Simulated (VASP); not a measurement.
# MnS (R-3m) in VASP: notebook

The runs below take MnS through single point, with LDA.

All numbers are computed with VASP 6.6.1; they aren't measurements. Logs are shortened: lines on timing, memory, paths and dates and some standing lists are left out, and cuts for length are marked.

## Step 1: The cell of the first run

It takes space group R-3m (No. 166, trigonal). Conventional cell: a = 3.206 Å, b = 3.206 Å, c = 7.878 Å, α = 90.00°, β = 90.00°, γ = 120.00°. Mn (site symmetry -3m) has 6 S at 2.27 Å within 3.0 Å. Within 3.0 Å of S (site symmetry -3m) lie 6 Mn at 2.27 Å.

## Step 2: Single point, LDA, collinear spin, ferromagnetic start

INCAR

```
SYSTEM = MnS
PREC = Accurate
ENCUT = 500
EDIFF = 1E-6
ISMEAR = 0
SIGMA = 0.1
LREAL = .FALSE.
LASPH = .TRUE.
NELM = 200
ALGO = Normal
ISIF = 2
LWAVE = .FALSE.
LCHARG = .FALSE.
ISPIN = 2
MAGMOM = 4.37 4.37 0.13 0.13
LORBIT = 11
LMAXMIX = 4
NBANDS = 31
GGA_COMPAT = .FALSE.
```

KPOINTS

```
regular mesh
0
G
  6 6 6
  0 0 0
```

POSCAR

```
MnS
1.0
    1.6031007721      0.9255506623      5.2517997812
   -1.6031007721      0.9255506623      5.2517997812
    0.0000000000     -1.8511013246      5.2517997812
Mn S
2 2
Direct
    0.0000000000      0.0000000000      0.0000000000
    0.5000000000      0.5000000000      0.5000000000
    0.7500000000      0.7500000000      0.7500000000
    0.2500000000      0.2500000000      0.2500000000
```

Potentials or basis: VASP PAW LDA potentials, release 64 (Mn_pv, S).

The run is started by

```bash
$ cat potpaw_LDA.64/Mn_pv/POTCAR potpaw_LDA.64/S/POTCAR > POTCAR
$ mpirun -np 1 vasp_std > vasp.out
```

OUTCAR:

```text
SYSTEM = MnS
   PREC = Accurate
   ENCUT = 500
   EDIFF = 1E-6
   ISMEAR = 0
   LREAL = .FALSE.
   LASPH = .TRUE.
   NELM = 200
   ISIF = 2
   ISPIN = 2
   LORBIT = 11

 ion  position               nearest neighbor table
   1  0.000  0.000  0.000-   3 2.27   4 2.27   3 2.27   3 2.27   4 2.27   4 2.27
   2  0.500  0.500  0.500-   4 2.27   3 2.27   4 2.27   4 2.27   3 2.27   3 2.27
   3  0.750  0.750  0.750-   2 2.27   1 2.27   2 2.27   2 2.27   1 2.27   1 2.27
   4  0.250  0.250  0.250-   1 2.27   2 2.27   1 2.27   1 2.27   2 2.27   2 2.27

  LATTYP: Found a trigonal (rhomboedric) cell.
 ALAT       =     5.5684806775
 COS(alpha) =     0.8342405839

  Lattice vectors:

 A1 = (   1.6031007721,   0.9255506623,   5.2517997812)
 A2 = (  -1.6031007721,   0.9255506623,   5.2517997812)
 A3 = (   0.0000000000,  -1.8511013246,   5.2517997812)

Analysis of symmetry for initial positions (statically):
=====================================================================
 Subroutine PRICEL returns following result:

  LATTYP: Found a trigonal (rhomboedric) cell.
 ALAT       =     3.2127754900
 COS(alpha) =     0.5020440955

  Lattice vectors:

 A1 = (  -1.6031007721,   0.9255506623,  -2.6258998906)
 A2 = (   1.6031007721,   0.9255506623,  -2.6258998906)
 A3 = (  -0.0000000000,  -1.8511013246,  -2.6258998906)

   2 primitive cells build up your supercell.

 Routine SETGRP: Setting up the symmetry group for a
 trigonal (rhombohedral) supercell.

 Subroutine GETGRP returns: Found 12 space group operations
 (whereof 12 operations were pure point group operations)
 out of a pool of 12 trial point group operations.

The static configuration has the point symmetry D_3d.

Analysis of symmetry for dynamics (positions and initial velocities):
=====================================================================
 Subroutine PRICEL returns following result:

  LATTYP: Found a trigonal (rhomboedric) cell.
 ALAT       =     3.2127754900
 COS(alpha) =     0.5020440955

  Lattice vectors:

 A1 = (  -1.6031007721,   0.9255506623,  -2.6258998906)
 A2 = (   1.6031007721,   0.9255506623,  -2.6258998906)
 A3 = (  -0.0000000000,  -1.8511013246,  -2.6258998906)

   2 primitive cells build up your supercell.

 Routine SETGRP: Setting up the symmetry group for a
 trigonal (rhombohedral) supercell.

 Subroutine GETGRP returns: Found 12 space group operations
 (whereof 12 operations were pure point group operations)
 out of a pool of 12 trial point group operations.

The dynamic configuration has the point symmetry D_3d.

Analysis of structural, dynamic, and magnetic symmetry:
=====================================================================
 Subroutine PRICEL returns following result:

  LATTYP: Found a trigonal (rhomboedric) cell.
 ALAT       =     3.2127754900
 COS(alpha) =     0.5020440955

  Lattice vectors:

 A1 = (  -1.6031007721,   0.9255506623,  -2.6258998906)
 A2 = (   1.6031007721,   0.9255506623,  -2.6258998906)
 A3 = (  -0.0000000000,  -1.8511013246,  -2.6258998906)

   2 primitive cells build up your supercell.

 Routine SETGRP: Setting up the symmetry group for a
 trigonal (rhombohedral) supercell.

 Subroutine GETGRP returns: Found 12 space group operations
 (whereof 12 operations were pure point group operations)
 out of a pool of 12 trial point group operations.

The overall configuration has the point symmetry D_3d.

 Subroutine INISYM returns: Found 12 space group operations
 (whereof 12 operations are pure point group operations),
 and found     2 'primitive' translations

----------------------------------------------------------------------------------------

                                     Primitive cell

  volume of cell :      23.3771

  direct lattice vectors                    reciprocal lattice vectors
    -1.603100772  0.925550662 -2.625899891    -0.311895552  0.180072981 -0.126940610
     1.603100772  0.925550662 -2.625899891     0.311895552  0.180072981 -0.126940610
    -0.000000000 -1.851101325 -2.625899891     0.000000000 -0.360145962 -0.126940610

  length of vectors
     3.212775490  3.212775490  3.212775490     0.381862583  0.381862583  0.381862583

  position of ions in fractional coordinates (direct lattice)
     0.000000000  0.000000000  0.000000000
     0.500000000  0.500000000  0.500000000

  ion indices of the primitive-cell ions
   primitive index   ion index
                 1           1
                 2           3

----------------------------------------------------------------------------------------

 KPOINTS: regular mesh

Automatic generation of k-mesh.
 Grid dimensions read from file:
 generate k-points for:    6    6    6

 Generating k-lattice:

  Cartesian coordinates                     Fractional coordinates (reciprocal lattice)
     0.051982592  0.030012163  0.010578384     0.166666667 -0.000000000 -0.000000000
    -0.051982592  0.030012163  0.010578384    -0.000000000  0.166666667 -0.000000000
     0.000000000 -0.060024327  0.010578384    -0.000000000 -0.000000000  0.166666667

  Length of vectors
     0.060949340  0.060949340  0.060949340

  Shift w.r.t. Gamma in fractional coordinates (k-lattice)
     0.000000000  0.000000000  0.000000000

 Subroutine IBZKPT returns following result:
 ===========================================

 Found     32 irreducible k-points:

 Following reciprocal coordinates:
            Coordinates               Weight
  0.000000  0.000000  0.000000      1.000000
  0.166667 -0.000000 -0.000000      6.000000
  0.333333 -0.000000 -0.000000      6.000000
  0.500000 -0.000000 -0.000000      3.000000
  0.166667  0.166667  0.000000      6.000000
  0.333333  0.166667 -0.000000     12.000000
[... 16 lines left out ...]
  0.500000  0.500000  0.166667      6.000000
 -0.333333  0.500000  0.166667     12.000000
 [... further k-points ...]
   k-points           NKPTS =     32   k-points in BZ     NKDIM =     32   number of bands    NBANDS=     31
   number of dos      NEDOS =    301   number of ions     NIONS =      4
   total plane-waves  NPLWV =  74088
   dimension x,y,z NGX =    42 NGY =   42 NGZ =   42
   dimension x,y,z NGXF=    84 NGYF=   84 NGZF=   84
   ions per type =               2   2
   NGX,Y,Z   is equivalent  to a cutoff of  12.54, 12.54, 12.54 a.u.
   NGXF,Y,Z  is equivalent  to a cutoff of  25.08, 25.08, 25.08 a.u.
 SYSTEM =  MnS
   PREC   = accura    normal or accurate (medium, high low for compatibility)
   ISTART =      0    job   : 0-new  1-cont  2-samecut
   ICHARG =      2    charge: 1-file 2-atom 10-const
   ISPIN  =      2    spin polarized calculation?
   LNONCOLLINEAR =      F non collinear calculations
   LSORBIT =      F    spin-orbit coupling
   LASPH  =      T    aspherical Exc in radial PAW
   ENCUT  =  500.0 eV  36.75 Ry    6.06 a.u.  10.15 10.15 10.15*2*pi/ulx,y,z
   NELM   =    200;   NELMIN=  2; NELMDL= -5     # of ELM steps
   EDIFF  = 0.1E-05   stopping-criterion for ELM
   LREAL  =      F    real-space projection
   EDIFFG = 0.1E-04   stopping-criterion for IOM
   NSW    =      0    number of steps for IOM
   IBRION =     -1    ionic relax: 0-MD 1-quasi-New 2-CG
   NFREE  =      0    steps in history (QN), initial steepest desc. (CG)
   ISIF   =      2    stress and relaxation
   ISYM   =      2    0-nonsym 1-usesym 2-fastsym
   POTIM  = 0.5000    time-step for ionic-motion
   TEBEG  =    0.0;   TEEND  =   0.0 temperature during run
   PSTRESS=    0.0 pullay stress
   NELECT =      38.0000    total number of electrons
   NUPDOWN=      -1.0000    fix difference up-down
   EMIN   =  10.00;   EMAX   =-10.00  energy-range for DOS
   EFERMI =   0.00;   METHOD = LEGACY
   ISMEAR =     0;   SIGMA  =   0.10  broadening in eV -4-tet -1-fermi 0-gaus
   EFERMI_NEDOS =   21; number of points for ismear=-14 and -15
   IALGO  =     38    algorithm
   IMIX   =      4    mixing-type and parameters
     AMIX     =   0.40;   BMIX     =  1.00
     AMIX_MAG =   1.60;   BMIX_MAG =  1.00
  volume/ion in A,a.u.               =      11.69        78.88
  Fermi-wavevector in a.u.,A,eV,Ry     =   1.527786  2.887097 31.757771  2.334130
  Thomas-Fermi vector in A             =   2.635634
   LORBIT       =     11    0 simple, 1 ext, 2 COOP (PROOUT), +10 PAW based schemes
   GGA     = CA    functional components
   LHFCALC =     F    Hartree Fock is set to
   AEXX    =    0.0000 exact exchange contribution
   IVDW    =     0    specifies the selected vdW correction
   LEPSILON=     F    determine dielectric tensor
   LRPA    =     F    only Hartree local field effects (RPA)
 spin polarized calculation
 Gauss-broadening in eV      SIGMA  =   0.10
  energy-cutoff  :      500.00
  volume of cell :       46.75
 maximum number of plane-waves:      1196
 NGX is ok and might be reduce to    42

 number of electron      38.0000014 magnetization       5.0429903

 Free energy of the ion-electron system (eV)
  ---------------------------------------------------
  ext. energy  EPLUGINS =         0.00000000
  ---------------------------------------------------
  free energy    TOTEN  =       -30.36037888 eV

  energy without entropy =      -30.33999462  energy(sigma->0) =      -30.35018675

 E-fermi :  11.4818     XC(G=0): -13.1228

 val. band max:       11.4640585521   @ k =   0.5000   0.5000   0.3333
 cond. band min:      11.4836515077   @ k =   0.1667   0.1667   0.0000
 fundamental gap:      0.0195929556
 Fermi energy:        11.4818485046

 spin component 1

 k-point     1 :       0.0000    0.0000    0.0000
  band No.  band energies     occupation
      1     -37.4747      1.00000
      2     -37.4085      1.00000
      3     -37.4059      1.00000
      4     -37.4059      1.00000
      5     -37.3975      1.00000
      6     -37.3975      1.00000
[... 23 lines left out ...]
     30      21.9463      0.00000
     31      21.9463      0.00000

 k-point     2 :       0.1667   -0.0000   -0.0000
  band No.  band energies     occupation
      1     -37.4682      1.00000
      2     -37.4176      1.00000
      3     -37.4111      1.00000
      4     -37.4109      1.00000
      5     -37.4084      1.00000
      6     -37.4010      1.00000
[... 740 lines left out ...]
 k-point    24 :      -0.3333    0.5000    0.1667
  band No.  band energies     occupation
      1     -37.4590      1.00000
      2     -37.4550      1.00000
      3     -37.4265      1.00000
      4     -37.4238      1.00000
      5     -37.4210      1.00000
      6     -37.4137      1.00000
[... 23 lines left out ...]
     30      22.4757      0.00000
     31      22.8430      0.00000

 [... further k-points ...]

 spin component 2

 k-point     1 :       0.0000    0.0000    0.0000
  band No.  band energies     occupation
      1     -35.2044      1.00000
      2     -35.1315      1.00000
      3     -35.1315      1.00000
      4     -35.1274      1.00000
      5     -35.1220      1.00000
      6     -35.1220      1.00000
[... 23 lines left out ...]
     30      22.7848      0.00000
     31      22.7848      0.00000

 k-point     2 :       0.1667   -0.0000   -0.0000
  band No.  band energies     occupation
      1     -35.1967      1.00000
      2     -35.1450      1.00000
      3     -35.1376      1.00000
      4     -35.1344      1.00000
      5     -35.1303      1.00000
      6     -35.1261      1.00000
[... 740 lines left out ...]
 k-point    24 :      -0.3333    0.5000    0.1667
  band No.  band energies     occupation
      1     -35.1920      1.00000
      2     -35.1853      1.00000
      3     -35.1544      1.00000
      4     -35.1488      1.00000
      5     -35.1442      1.00000
      6     -35.1391      1.00000
[... 23 lines left out ...]
     30      22.8941      0.00000
     31      23.1025      0.00000

 [... further k-points ...]

------------------------ aborting loop because EDIFF is reached ----------------------------------------

  FORCE on cell =-STRESS in cart. coord.  units (eV):
  Direction    XX          YY          ZZ          XY          YZ          ZX
  --------------------------------------------------------------------------------------
  -------------------------------------------------------------------------------------
  Total        5.5125736      5.5125736      5.2115202      0.0000000      0.0000000     -0.0000000
  in kB      188.9054775    188.9054775    178.5889474      0.0000000      0.0000000     -0.0000000
  external PRESSURE =     185.4666342 kB  Pullay stress =       0.0000000 kB

 VOLUME and BASIS-vectors are now :
 -----------------------------------------------------------------------------
  energy-cutoff  :      500.00
  volume of cell :       46.75
      direct lattice vectors                 reciprocal lattice vectors
     1.603100772  0.925550662  5.251799781     0.311895552  0.180072981  0.063470305
    -1.603100772  0.925550662  5.251799781    -0.311895552  0.180072981  0.063470305
     0.000000000 -1.851101325  5.251799781     0.000000000 -0.360145962  0.063470305

 POSITION                                       TOTAL-FORCE (eV/Angst)
 -----------------------------------------------------------------------------------
      0.00000      0.00000      0.00000         0.000000     -0.000000      0.000000
      0.00000      0.00000      7.87770         0.000000      0.000000      0.000000
      0.00000      0.00000     11.81655        -0.000000      0.000000     -0.000000
      0.00000      0.00000      3.93885         0.000000     -0.000000     -0.000000
 -----------------------------------------------------------------------------------
    total drift:                                0.000000      0.000000     -0.000000

  FREE ENERGIE OF THE ION-ELECTRON SYSTEM (eV)
  ---------------------------------------------------
  free  energy   TOTEN  =       -30.3603788797 eV

  energy  without entropy=      -30.3399946208  energy(sigma->0) =      -30.35018675

 total charge

# of ion       s       p       d       tot
------------------------------------------
    1        0.317   6.321   5.352  11.990
    2        0.317   6.321   5.352  11.990
    3        1.317   2.472   0.000   3.789
    4        1.317   2.472   0.000   3.789
--------------------------------------------------
tot          3.269  17.586  10.703  31.558

 magnetization (x)

# of ion       s       p       d       tot
------------------------------------------
    1        0.047   0.026   2.294   2.368
    2        0.047   0.026   2.294   2.368
    3        0.009   0.036   0.000   0.045
    4        0.009   0.036   0.000   0.045
--------------------------------------------------
tot          0.114   0.124   4.588   4.826
```

Wall time 4.1 min (1 thread of Intel Xeon 8481C, shared host); peak memory 0.25 GiB.

Results:

- Free energy: -30.3604 eV
- Pressure: 18.5 GPa
- Net moment: 5.04 μB per cell
- Site moments: Mn +2.37; S +0.04 μB
- Valence electrons inside the program's atomic spheres: Mn 11.99; S 3.79

Levels at points of the mesh, in eV from the Fermi level:
Spin up:
| k point | band 18 | band 19 | band 20 | band 21 | band 22 | band 23 | band 24 | band 25 |
| --- | --- | --- | --- | --- | --- | --- | --- | --- |
| (0.00, 0.00, 0.00) | -1.78 | -1.78 | -1.60 | -1.60 | -0.95 | 3.16 | 3.16 | 3.51 |
| (0.50, 0.00, 0.00) | -1.48 | -1.09 | -1.09 | 0.21 | 0.21 | 0.78 | 0.78 | 4.94 |
| (0.50, 0.50, 0.00) | -1.58 | -1.25 | -1.25 | -0.93 | -0.20 | 2.93 | 3.16 | 3.17 |
| (0.50, 0.50, 0.50) | -2.38 | -1.51 | -1.51 | 1.10 | 1.10 | 1.10 | 1.10 | 5.93 |
Spin down:
| k point | band 12 | band 13 | band 14 | band 15 | band 16 | band 17 | band 18 | band 19 | band 20 | band 21 |
| --- | --- | --- | --- | --- | --- | --- | --- | --- | --- | --- |
| (0.00, 0.00, 0.00) | -1.64 | -1.61 | -1.61 | -1.39 | -1.36 | -1.36 | -1.26 | -1.26 | 0.47 | 0.47 |
| (0.50, 0.00, 0.00) | -6.03 | -4.77 | -4.77 | -1.01 | -1.01 | 0.56 | 0.56 | 0.94 | 0.94 | 1.59 |
| (0.50, 0.50, 0.00) | -5.23 | -4.10 | -4.07 | -3.27 | -0.49 | 0.47 | 0.49 | 0.93 | 0.93 | 1.05 |
| (0.50, 0.50, 0.50) | -4.22 | -4.22 | -4.22 | -0.57 | -0.57 | -0.57 | -0.57 | 0.00 | 0.00 | 2.17 |

Caveat: the k points lie up to 0.38 Å⁻¹ apart; semilocal functionals often make such compounds metallic where correlation or magnetic order opens a gap, which also shifts bond lengths; the run started ferromagnetic, and an antiferromagnetic order may lie lower in energy.

## Step 3: Single point, LDA, collinear spin, ferromagnetic start

This run uses another cell than the first one, of 17.23 Å³/atom.

INCAR

```
SYSTEM = MnS
ALGO = Normal
EDIFF = 1E-6
ENCUT = 500
GGA_COMPAT = .FALSE.
ISIF = 2
ISMEAR = 0
ISPIN = 2
LASPH = .TRUE.
LCHARG = .TRUE.
LELF = .TRUE.
LMAXMIX = 4
LORBIT = 11
LREAL = .FALSE.
LVHAR = .TRUE.
LWAVE = .FALSE.
MAGMOM = 5 5 0 0
NBANDS = 31
NELM = 200
PREC = Accurate
SIGMA = 0.1
```

KPOINTS

```
k-points
0
G
  6 6 6
  0 0 0
```

POSCAR

```
MnS
1.0
    1.8299960137      1.0565486912      5.9418405555
   -1.8299960137      1.0565486912      5.9418405555
    0.0000000000     -2.1130973823      5.9418405555
Mn S
2 2
Direct
    0.0000000000      0.0000000000      0.0000000000
    0.5000000000      0.5000000000      0.5000000000
    0.7499995500      0.7499995500      0.7499995500
    0.2500004500      0.2500004500      0.2500004500
```

Potentials or basis: VASP PAW LDA potentials, release 64 (Mn_pv, S).

The run is started by

```bash
$ cat potpaw_LDA.64/Mn_pv/POTCAR potpaw_LDA.64/S/POTCAR > POTCAR
$ mpirun -np 1 vasp_std > vasp.out
```

Run time: 3.8 min. Hardware: 1 thread of Intel Xeon 8481C, shared host; peak memory 0.32 GiB.

It converged, with:

| Item | Value |
| --- | --- |
| Free energy | -30.1126 eV |
| Pressure | -12.2 GPa |
| Net moment | 8.78 μB per cell |
| Site moments | Mn +3.99; S +0.08 μB |
| Valence electrons inside the program's atomic spheres | Mn 11.37; S 3.69 |

Stress tensor (GPa, compression positive):
```
-12.35   0.00   0.00
  0.00 -12.35   0.00
  0.00   0.00 -11.85
```

Levels at points of the mesh, in eV from the Fermi level:
Spin up:
| k point | band 21 | band 22 | band 23 | band 24 | band 25 | band 26 |
| --- | --- | --- | --- | --- | --- | --- |
| (0.00, 0.00, 0.00) | -1.88 | -1.83 | 0.68 | 0.68 | 1.94 | 2.82 |
| (0.50, 0.00, 0.00) | -1.03 | -1.03 | -0.98 | -0.98 | 3.12 | 3.12 |
| (0.50, 0.50, 0.00) | -2.10 | -1.86 | 0.68 | 0.69 | 1.01 | 2.87 |
| (0.50, 0.50, 0.50) | -0.37 | -0.37 | -0.37 | -0.37 | 3.70 | 3.70 |
Spin down:
| k point | band 11 | band 12 | band 13 | band 14 | band 15 | band 16 | band 17 | band 18 | band 19 | band 20 |
| --- | --- | --- | --- | --- | --- | --- | --- | --- | --- | --- |
| (0.00, 0.00, 0.00) | -3.48 | -1.63 | -1.63 | -1.59 | -0.03 | -0.03 | 0.00 | 0.10 | 0.10 | 0.96 |
| (0.50, 0.00, 0.00) | -4.17 | -4.17 | -3.35 | -3.35 | 0.08 | 0.08 | 1.02 | 1.02 | 1.14 | 1.14 |
| (0.50, 0.50, 0.00) | -3.46 | -3.44 | -3.21 | -3.16 | -1.12 | 0.53 | 0.95 | 0.96 | 1.16 | 1.20 |
| (0.50, 0.50, 0.50) | -2.84 | -2.84 | -2.83 | -2.83 | 0.43 | 0.43 | 0.43 | 0.43 | 0.50 | 0.50 |

Caveat: the cell stands under tension; semilocal functionals often make such compounds metallic where correlation or magnetic order opens a gap, which also shifts bond lengths; the run started ferromagnetic, and an antiferromagnetic order may lie lower in energy. With open d or f shells a metallic result of LDA can be an artefact of self-interaction; +U or a hybrid may open a gap.
